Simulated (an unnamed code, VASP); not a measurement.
**BaTiO3 in VASP and in the unnamed code**

```xyz
5
Lattice="2.8176 1.6268 2.3110 -2.8176 1.6268 2.3110 0.0000 -3.2535 2.3110" Properties=species:S:1:pos:R:3 pbc="T T T"
Ba    0.0000    0.0000    0.0081
Ti    0.0000    0.0000    3.5447
O    -1.3871    0.8008    4.5265
O     0.0000   -1.6016    4.5265
O     1.3871    0.8008    4.5265
```

Change from the starting cell: equal strain along all axes, cell held, atoms relaxed: -1.5 %.

Alike in both runs: task relaxation of the atoms; functional PBE; k mesh 6 × 6 × 6; occupations gaussian, width 0.02 eV; no spin polarisation; Hubbard terms Ti d U = 4.0 eV.

|  | VASP | unnamed code |
| --- | --- | --- |
| version | VASP 6.6.1 | unnamed code |
| potentials or method | VASP PAW PBE potentials, release 64 (Ba_sv, Ti_sv, O) | scalar-relativistic, plane waves, PAW |
| plane-wave cutoff (eV) | 520 | 420 |
| valence electrons in the cell | 40 | 40 |

|  | VASP | unnamed code | unnamed code less VASP |
| --- | --- | --- | --- |
| gap on the k mesh at the Fermi level, each at its own relaxed structure (eV) | 2.23 | 2.36 | +0.131 |

The programs project onto different local orbitals, so the same U acts differently, and such runs can settle in different states. The unnamed code's warnings: stress scf threshold loose.

Neither program's run includes spin-orbit coupling.

Cost of the runs:

- unnamed code: 48 s of wall time on 1 thread of an Arm Neoverse V1, started by `dft run input.yaml --threads 1 --pin off --max-ram 2560MiB --backend cpu --events-out ev --progress --plain --runs-dir out`.

Each run was timed once on a host shared with other jobs, which can slow it. The unnamed code's time covers its whole relaxation, of 7 steps. The unnamed code was a development build. These times show the scale of the cost.
